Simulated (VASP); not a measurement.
# CaCu3C2 (I4/mmm) in VASP: a series of runs

The runs below take CaCu3C2 through single point, relaxation of cell and atoms, with PBE.

Everything below comes from runs of VASP 6.6.1. Logs are shortened: lines on timing, memory, paths and dates and some standing lists are left out, and cuts for length are marked.

### Step 1. The cell of the first run

Symmetry: I4/mmm, No. 139, tetragonal system. The conventional cell has a = 5.511 Å, b = 5.511 Å, c = 6.140 Å, α = 90.00°, β = 90.00°, γ = 90.00°. Ca (site symmetry 4/mmm) has 6 Cu at 2.76 to 3.07 Å and 8 C at 3.15 Å within 3.6 Å. Cu (site symmetry mmm) has 2 C at 1.54 Å within 2.0 Å. Cu (site symmetry 4/mmm) has 4 Cu at 2.76 Å and 2 Ca at 3.07 Å and 8 C at 3.15 Å within 3.6 Å. C (site symmetry -4m2) has 2 Cu at 1.54 Å within 2.0 Å.

The cell was generated, and may not be a known phase.

### Step 2. Single point, PBE

INCAR reads:

```
  ALGO = Normal
  EDIFF = 1E-6
  ENCUT = 520
  GGA = PE
  ISIF = 2
  ISMEAR = 0
  LASPH = T
  LCHARG = T
  LELF = T
  LREAL = F
  LVHAR = T
  LWAVE = F
  NBANDS = 34
  NELM = 80
  PREC = Accurate
  SIGMA = 0.1
```

KPOINTS reads:

```
k-points
0
Gamma
  4 4 4
```

POSCAR reads:

```
CaCu3C2
1.0
   -2.7554729400      2.7554729400      3.0702257700
    2.7554729400     -2.7554729400      3.0702257700
    2.7554729400      2.7554729400     -3.0702257700
Ca Cu C
1 3 2
Direct
    0.0000000000      0.0000000000      0.0000000000
    0.5000000000      0.0000000000      0.5000000000
    0.0000000000      0.5000000000      0.5000000000
    0.5000000000      0.5000000000      0.0000000000
    0.7500000000      0.2500000000      0.5000000000
    0.2500000000      0.7500000000      0.5000000000
```

Potentials or basis: VASP PAW PBE potentials, release 64 (Ca_sv, Cu, C).

The run is started by

```sh
$ cat potpaw_PBE.64/Ca_sv/POTCAR potpaw_PBE.64/Cu/POTCAR potpaw_PBE.64/C/POTCAR > POTCAR
$ mpirun -np 1 vasp_std > vasp.out
```

OUTCAR:

```text
EDIFF = 1E-6
   ENCUT = 520
   GGA = PE
   ISIF = 2
   ISMEAR = 0
   LASPH = T
   LREAL = F
   NELM = 80
   PREC = Accurate

 ion  position               nearest neighbor table
   1  0.000  0.000  0.000-   2 2.76   3 2.76   3 2.76   2 2.76
   2  0.500  0.000  0.500-   5 1.54   6 1.54   1 2.76   4 2.76   4 2.76   1 2.76
   3  0.000  0.500  0.500-   5 1.54   6 1.54   1 2.76   4 2.76   1 2.76   4 2.76
   4  0.500  0.500  0.000-   2 2.76   3 2.76   2 2.76   3 2.76
   5  0.750  0.250  0.500-   2 1.54   3 1.54
   6  0.250  0.750  0.500-   2 1.54   3 1.54

  LATTYP: Found a body centered tetragonal cell.
 ALAT       =     5.5109458800
 C/A-ratio  =     1.1142282421

  Lattice vectors:

 A1 = (  -2.7554729400,   2.7554729400,   3.0702257700)
 A2 = (   2.7554729400,  -2.7554729400,   3.0702257700)
 A3 = (   2.7554729400,   2.7554729400,  -3.0702257700)

Analysis of symmetry for initial positions (statically):
=====================================================================
 Subroutine PRICEL returns:
 Original cell was already a primitive cell.

 Routine SETGRP: Setting up the symmetry group for a
 body centered tetragonal supercell.

 Subroutine GETGRP returns: Found 16 space group operations
 (whereof 16 operations were pure point group operations)
 out of a pool of 16 trial point group operations.

The static configuration has the point symmetry D_4h.

Analysis of symmetry for dynamics (positions and initial velocities):
=====================================================================
 Subroutine PRICEL returns:
 Original cell was already a primitive cell.

 Routine SETGRP: Setting up the symmetry group for a
 body centered tetragonal supercell.

 Subroutine GETGRP returns: Found 16 space group operations
 (whereof 16 operations were pure point group operations)
 out of a pool of 16 trial point group operations.

The dynamic configuration has the point symmetry D_4h.

 Subroutine INISYM returns: Found 16 space group operations
 (whereof 16 operations are pure point group operations),
 and found     1 'primitive' translations

----------------------------------------------------------------------------------------

                                     Primitive cell

  volume of cell :      93.2444

  direct lattice vectors                    reciprocal lattice vectors
    -2.755472940  2.755472940  3.070225770     0.000000000  0.181457053  0.162854473
     2.755472940 -2.755472940  3.070225770     0.181457053  0.000000000  0.162854473
     2.755472940  2.755472940 -3.070225770     0.181457053  0.181457053  0.000000000

  length of vectors
     4.961002774  4.961002774  4.961002774     0.243820101  0.243820101  0.256619026

  position of ions in fractional coordinates (direct lattice)
     0.000000000  0.000000000  0.000000000
     0.500000000  0.000000000  0.500000000
     0.000000000  0.500000000  0.500000000
     0.500000000  0.500000000  0.000000000
     0.750000000  0.250000000  0.500000000
     0.250000000  0.750000000  0.500000000

  ion indices of the primitive-cell ions
   primitive index   ion index
                 1           1
                 2           2
                 3           3
                 4           4
                 5           5
                 6           6

----------------------------------------------------------------------------------------

 KPOINTS: k-points

Automatic generation of k-mesh.
 Grid dimensions read from file:
 generate k-points for:    4    4    4

 Generating k-lattice:

  Cartesian coordinates                     Fractional coordinates (reciprocal lattice)
     0.000000000  0.045364263  0.040713618     0.250000000  0.000000000  0.000000000
     0.045364263  0.000000000  0.040713618     0.000000000  0.250000000  0.000000000
     0.045364263  0.045364263  0.000000000     0.000000000  0.000000000  0.250000000

  Length of vectors
     0.060955025  0.060955025  0.064154756

  Shift w.r.t. Gamma in fractional coordinates (k-lattice)
     0.000000000  0.000000000  0.000000000

 Subroutine IBZKPT returns following result:
[... 42 lines left out ...]
   NGX = 19   NGY = 19   NGZ = 19

 number of electron      51.0000028 magnetization

 Free energy of the ion-electron system (eV)
  ---------------------------------------------------
  ext. energy  EPLUGINS =         0.00000000
  ---------------------------------------------------
  free energy    TOTEN  =       -20.40168005 eV

  energy without entropy =      -20.39462175  energy(sigma->0) =      -20.39815090

 E-fermi :   4.0082     XC(G=0): -10.2091

 val. band max:        3.9692166729   @ k =   0.2500   0.2500   0.2500
 cond. band min:       4.1653119517   @ k =   0.2500  -0.0000   0.0000
 fundamental gap:      0.1960952788
 Fermi energy:         4.0082097287

 k-point     1 :       0.0000    0.0000    0.0000
  band No.  band energies     occupation
      1     -36.9752      2.00000
      2     -18.0558      2.00000
      3     -17.9702      2.00000
      4     -17.9702      2.00000
      5      -8.3893      2.00000
      6      -4.8804      2.00000
[... 26 lines left out ...]
     33       8.4162      0.00000
     34       9.3830      0.00000

 k-point     2 :       0.2500   -0.0000    0.0000
  band No.  band energies     occupation
      1     -36.9749      2.00000
      2     -18.0592      2.00000
      3     -17.9771      2.00000
      4     -17.9719      2.00000
      5      -8.0964      2.00000
      6      -6.1377      2.00000
[... 26 lines left out ...]
     33       8.9192      0.00000
     34       9.3818      0.00000

 k-point     3 :       0.5000   -0.0000    0.0000
  band No.  band energies     occupation
      1     -36.9746      2.00000
      2     -18.0628      2.00000
      3     -17.9837      2.00000
      4     -17.9736      2.00000
      5      -7.3192      2.00000
      6      -7.2897      2.00000
[... 26 lines left out ...]
     33       8.9289      0.00000
     34       9.7231      0.00000
[... 297 lines left out ...]
 k-point    12 :      -0.2500   -0.2500    0.2500
  band No.  band energies     occupation
      1     -36.9748      2.00000
      2     -18.0625      2.00000
      3     -17.9736      2.00000
      4     -17.9736      2.00000
      5      -7.4787      2.00000
      6      -7.1666      2.00000
[... 26 lines left out ...]
     33       9.3634      0.00000
     34       9.6801      0.00000

 k-point    13 :       0.5000    0.5000    0.5000
  band No.  band energies     occupation
      1     -36.9746      2.00000
      2     -18.0657      2.00000
      3     -17.9769      2.00000
      4     -17.9769      2.00000
      5      -8.0527      2.00000
      6      -5.3062      2.00000
[... 26 lines left out ...]
     33       8.9928      0.00000
     34       9.5878      0.00000

------------------------ aborting loop because EDIFF is reached ----------------------------------------

  FORCE on cell =-STRESS in cart. coord.  units (eV):
  Direction    XX          YY          ZZ          XY          YZ          ZX
  --------------------------------------------------------------------------------------
  -------------------------------------------------------------------------------------
  Total       -2.3266009     -2.3266009     67.8538797      0.0000000      0.0000000      0.0000000
  in kB      -39.9769697    -39.9769697   1165.9036507      0.0000000      0.0000000      0.0000000
  external PRESSURE =     361.9832371 kB  Pullay stress =       0.0000000 kB

 VOLUME and BASIS-vectors are now :
 -----------------------------------------------------------------------------
  energy-cutoff  :      520.00
  volume of cell :       93.24
      direct lattice vectors                 reciprocal lattice vectors
    -2.755472940  2.755472940  3.070225770     0.000000000  0.181457053  0.162854473
     2.755472940 -2.755472940  3.070225770     0.181457053  0.000000000  0.162854473
     2.755472940  2.755472940 -3.070225770     0.181457053  0.181457053  0.000000000

 POSITION                                       TOTAL-FORCE (eV/Angst)
 -----------------------------------------------------------------------------------
      0.00000      0.00000      0.00000         0.000000     -0.000000     -0.000000
      0.00000      2.75547      0.00000         0.000000     -0.000000     -0.000000
      2.75547      0.00000      0.00000         0.000000     -0.000000     -0.000000
      0.00000      0.00000      3.07023         0.000000     -0.000000     -0.000000
      0.00000      2.75547      1.53511         0.000000      0.000000      0.000000
      2.75547      0.00000      1.53511        -0.000000     -0.000000      0.000000
 -----------------------------------------------------------------------------------
    total drift:                               -0.000000     -0.000000      0.000000

  FREE ENERGIE OF THE ION-ELECTRON SYSTEM (eV)
  ---------------------------------------------------
  free  energy   TOTEN  =       -20.4016800539 eV

  energy  without entropy=      -20.3946217498  energy(sigma->0) =      -20.39815090
```

It took 63 s on 1 thread of Intel Xeon Platinum 8488C (Sapphire Rapids), shared host; peak memory 0.26 GiB.

What came out:

| Quantity | Value |
| --- | --- |
| Free energy | -20.4017 eV |
| Pressure | 36.2 GPa |
| Band gap on the k mesh | zero (an odd number of electrons rules out a gap without spin polarisation) |

Levels at points of the mesh, in eV from the Fermi level:
```
           k point  band 22  band 23  band 24  band 25  band 26  band 27  band 28  band 29
(0.00, 0.00, 0.00)    -1.48    -1.48    -0.81    -0.45     0.99     1.30     1.30     2.59
(0.50, 0.00, 0.00)    -1.92    -1.88    -0.97    -0.93    -0.07    -0.06     2.33     2.87
(0.50, 0.50, 0.00)    -1.98    -1.94    -1.01    -0.37     0.19     0.87     2.89     3.66
(0.50, 0.50, 0.50)    -1.98    -1.79    -1.43    -0.26     0.99     2.38     2.38     3.51
```

Caveat: the k points lie up to 0.38 Å⁻¹ apart, too coarse for converged energies and pressures of a metal.

### Step 3. Single point, PBE

This run uses another cell than the first one, of 16.73 Å³/atom.

INCAR reads:

```
PREC     = Accurate       # precision mode
ENCUT    = 520            # plane-wave cutoff, eV
EDIFF    = 1E-6           # SCF threshold, eV
ISMEAR   = 0              # smearing method
SIGMA    = 0.1            # smearing width, eV
LREAL    = False          # projectors in reciprocal space
LASPH    = True           # aspherical terms in the spheres
NELM     = 80             # most SCF steps
ALGO     = Normal         # electronic algorithm
ISIF     = 2              # what is computed and relaxed
LWAVE    = False          # write WAVECAR
LCHARG   = False          # write CHGCAR
GGA      = PE             # functional
NBANDS   = 34             # bands
```

KPOINTS reads:

```
regular mesh
0
Gamma
  4 4 4
```

Edit POSCAR of step 2 so:

```diff
@@ -2,5 +2,5 @@
 1.0
-   -2.7554729400      2.7554729400      3.0702257700
-    2.7554729400     -2.7554729400      3.0702257700
-    2.7554729400      2.7554729400     -3.0702257700
+   -2.6615456281      2.6615456281      3.5432030051
+    2.6615456281     -2.6615456281      3.5432030051
+    2.6615456281      2.6615456281     -3.5432030051
 Ca Cu C
```

Potentials or basis: VASP PAW PBE potentials, release 64 (Ca_sv, Cu, C).

The run is started by

```sh
$ cat potpaw_PBE.64/Ca_sv/POTCAR potpaw_PBE.64/Cu/POTCAR potpaw_PBE.64/C/POTCAR > POTCAR
$ mpirun -np 1 vasp_std > vasp.out
```

Run time: 57 s. Hardware: 1 thread of Intel Xeon Platinum 8488C (Sapphire Rapids), shared host; peak memory 0.26 GiB.

Results (log left out):

```yaml
Free_energy: -24.7737 eV
Pressure: 0.3 GPa
Band_gap_on_the_k_mesh: zero (an odd number of electrons rules out a gap without spin polarisation)
```

Stress tensor (GPa, compression positive):
```
0.02 0.00 0.00
0.00 0.02 0.00
0.00 0.00 0.78
```

Levels at points of the mesh, in eV from the Fermi level:
| k point | band 22 | band 23 | band 24 | band 25 | band 26 | band 27 | band 28 | band 29 |
| --- | --- | --- | --- | --- | --- | --- | --- | --- |
| (0.00, 0.00, 0.00) | -1.41 | -0.62 | -0.49 | -0.49 | 0.60 | 0.60 | 1.25 | 2.08 |
| (0.50, 0.00, 0.00) | -1.63 | -1.61 | -0.83 | -0.75 | -0.02 | 0.02 | 2.65 | 2.73 |
| (0.50, 0.50, 0.00) | -1.76 | -1.64 | -1.03 | -0.29 | 0.10 | 0.16 | 2.00 | 3.54 |
| (0.50, 0.50, 0.50) | -1.62 | -1.59 | -1.20 | -1.04 | 1.66 | 1.66 | 1.75 | 3.79 |

Caveat: the k points lie up to 0.37 Å⁻¹ apart, too coarse for converged energies and pressures of a metal.

### Step 4. Relaxation of cell and atoms, PBE

INCAR reads:

```
SYSTEM = CaCu3C2
PREC = Accurate
ENCUT = 600
EDIFF = 1E-6
ISMEAR = 0
SIGMA = 0.1
LREAL = .False.
LASPH = .True.
NELM = 80
ALGO = Normal
ISIF = 3
LWAVE = .False.
LCHARG = .False.
GGA = PE
IBRION = 2
NSW = 90
EDIFFG = -0.04
```

KPOINTS reads:

```
regular mesh
0
Gamma
  4 4 4
  0 0 0
```

Edit POSCAR of step 3 so:

```diff
@@ -2,5 +2,5 @@
 1.0
-   -2.6615456281      2.6615456281      3.5432030051
-    2.6615456281     -2.6615456281      3.5432030051
-    2.6615456281      2.6615456281     -3.5432030051
+   -2.7554729400      2.7554729400      3.0702257700
+    2.7554729400     -2.7554729400      3.0702257700
+    2.7554729400      2.7554729400     -3.0702257700
 Ca Cu C
```

The run is started by

```sh
$ cat potpaw_PBE.64/Ca_sv/POTCAR potpaw_PBE.64/Cu/POTCAR potpaw_PBE.64/C/POTCAR > POTCAR
$ mpirun -np 1 vasp_std > vasp.out
```

Wall time 8.9 min (1 thread of Intel Xeon Platinum 8488C (Sapphire Rapids), shared host); peak memory 0.28 GiB.

Results (log left out):

| Property | Result |
| --- | --- |
| Free energy | -24.7710 eV |
| Relaxed volume | 16.78 Å³/atom |
| Relaxed cell | a = 5.174 Å, b = 5.174 Å, c = 5.174 Å, α = 118.05°, β = 118.05°, γ = 93.41° |
| Space group after relaxing (to 0.1 Å) | I4/mmm (No. 139) |
| Energy gained by relaxing | 727.8 meV/atom |
| Ionic steps | 12 |
| Pressure after relaxing | 0.0 GPa |
| Band gap on the k mesh | zero (an odd number of electrons rules out a gap without spin polarisation) |

The path:
| step | energy change (eV) | largest force (eV/Å) | pressure (GPa) | volume (Å³) |
| --- | --- | --- | --- | --- |
| 1 | 0.0000 | 0.0000 | 36.11 | 93.24 |
| 2 | 1.7062 | 0.0000 | -13.29 | 138.63 |
| 3 | -4.1088 | 0.0000 | -6.95 | 110.38 |
| 4 | -4.2707 | 0.0000 | -4.25 | 108.19 |
| 5 | -4.3075 | 0.0000 | -1.93 | 106.49 |
| 6 | -4.3075 | 0.0000 | -2.21 | 106.75 |
| 7 | -4.3498 | 0.0000 | -1.41 | 103.86 |
| 8 | -4.3667 | 0.0000 | -0.33 | 100.98 |
| 9 | -4.3668 | 0.0000 | -0.18 | 100.65 |
| 10 | -4.3668 | 0.0000 | -0.20 | 100.77 |
| 11 | -4.3666 | 0.0000 | 0.24 | 100.49 |
| 12 | -4.3671 | 0.0000 | 0.01 | 100.65 |

Final structure:
```
CELL_PARAMETERS angstrom
-2.66301 2.66301 3.54834
2.66301 -2.66301 3.54834
2.66301 2.66301 -3.54834
ATOMIC_POSITIONS crystal
Ca 0.00000 0.00000 0.00000
Cu 0.50000 0.00000 0.50000
Cu 0.00000 0.50000 0.50000
Cu 0.50000 0.50000 0.00000
C 0.75000 0.25000 0.50000
C 0.25000 0.75000 0.50000
```

Levels at points of the mesh, in eV from the Fermi level:
```
           k point  band 21  band 22  band 23  band 24  band 25  band 26  band 27  band 28  band 29  band 30
(0.00, 0.00, 0.00)    -1.60    -1.42    -0.62    -0.48    -0.48     0.60     0.60     1.24     2.07     2.07
(0.50, 0.00, 0.00)    -1.71    -1.63    -1.60    -0.82    -0.74    -0.03     0.03     2.65     2.72     3.12
(0.50, 0.50, 0.00)    -1.92    -1.76    -1.63    -1.03    -0.28     0.10     0.16     1.99     3.53     3.57
(0.50, 0.50, 0.50)    -1.61    -1.61    -1.59    -1.20    -1.04     1.66     1.66     1.75     3.78     4.07
```

Caveat: the k points lie up to 0.37 Å⁻¹ apart in the final cell, too coarse for converged energies and pressures of a metal.

### Step 5. Single point, PBE

This run uses another cell than the first one, of 16.73 Å³/atom.

INCAR reads:

```
SYSTEM = CaCu3C2
PREC     = Accurate       ! precision mode
ENCUT    = 520            ! plane-wave cutoff, eV
EDIFF    = 1E-6           ! SCF threshold, eV
ISMEAR   = 0              ! smearing method
SIGMA    = 0.1            ! smearing width, eV
LREAL    = .FALSE.        ! projectors in reciprocal space
LASPH    = .TRUE.         ! aspherical terms in the spheres
NELM     = 60             ! most SCF steps
ALGO     = Normal         ! electronic algorithm
ISIF     = 2              ! what is computed and relaxed
LWAVE    = .FALSE.        ! write WAVECAR
LCHARG   = .TRUE.         ! write CHGCAR
GGA      = PE             ! functional
LELF     = .TRUE.         ! ELF
LVHAR    = .TRUE.       
NBANDS   = 34             ! bands
```

KPOINTS reads:

```
Automatic mesh
0
G
  10 10 10
  0 0 0
```

Edit POSCAR of step 4 so:

```diff
@@ -2,5 +2,5 @@
 1.0
-   -2.7554729400      2.7554729400      3.0702257700
-    2.7554729400     -2.7554729400      3.0702257700
-    2.7554729400      2.7554729400     -3.0702257700
+   -2.6591025167      2.6591025167      3.5480337282
+    2.6591025167     -2.6591025167      3.5480337282
+    2.6591025167      2.6591025167     -3.5480337282
 Ca Cu C
```

The run is started by

```sh
$ cat potpaw_PBE.64/Ca_sv/POTCAR potpaw_PBE.64/Cu/POTCAR potpaw_PBE.64/C/POTCAR > POTCAR
$ mpirun -np 1 vasp_std > vasp.out
```

It took 8.3 min on 1 thread of Intel Xeon Platinum 8488C (Sapphire Rapids), shared host; peak memory 0.47 GiB.

Results (log left out):

```yaml
Free_energy: -24.7493 eV
Pressure: 0.2 GPa
Band_gap_on_the_k_mesh: zero (an odd number of electrons rules out a gap without spin polarisation)
```

Stress tensor (GPa, compression positive):
```
0.00 0.00 0.00
0.00 0.00 0.00
0.00 0.00 0.68
```

Levels at points of the mesh, in eV from the Fermi level:
| k point | band 21 | band 22 | band 23 | band 24 | band 25 | band 26 | band 27 | band 28 | band 29 | band 30 |
| --- | --- | --- | --- | --- | --- | --- | --- | --- | --- | --- |
| (0.00, 0.00, 0.00) | -1.68 | -1.52 | -0.70 | -0.57 | -0.57 | 0.50 | 0.50 | 1.16 | 1.98 | 1.98 |
| (0.50, 0.00, 0.00) | -1.78 | -1.71 | -1.68 | -0.92 | -0.84 | -0.11 | -0.07 | 2.57 | 2.63 | 3.03 |
| (0.50, 0.50, 0.00) | -2.01 | -1.83 | -1.71 | -1.13 | -0.37 | 0.00 | 0.07 | 1.89 | 3.44 | 3.48 |
| (0.50, 0.50, 0.50) | -1.69 | -1.69 | -1.67 | -1.28 | -1.14 | 1.56 | 1.56 | 1.68 | 3.71 | 3.95 |

### Step 6. The runs side by side

| task | cell | k mesh | cutoff (eV) | gap on the mesh (eV) | pressure (GPa) |
| --- | --- | --- | --- | --- | --- |
| single point | a = 4.961 Å, angles 112.5, 112.5, 103.5°, 6 atoms | 4 × 4 × 4 | 520 | none | 36.2 |
| single point | a = 5.169 Å, angles 118.0, 118.0, 93.5°, 6 atoms | 4 × 4 × 4 | 520 | none | 0.3 |
| relaxation of cell and atoms | relaxed from a = 4.961 Å, angles 112.5, 112.5, 103.5°, 6 atoms | 4 × 4 × 4 | 600 | none | 0.0 |
| single point | a = 5.170 Å, angles 118.1, 118.1, 93.3°, 6 atoms | 10 × 10 × 10 | 520 | none | 0.2 |

Alike in all rows: level PBE; potentials or basis VASP PAW PBE potentials, release 64 (Ca_sv, Cu, C); no spin polarisation; smearing gaussian 0.1 eV.

Caveats: some runs use coarse meshes.

Absolute energies hang on the potentials; compare differences alone.

The gap in the log of VASP goes by the Fermi energy; the results here count the filled bands.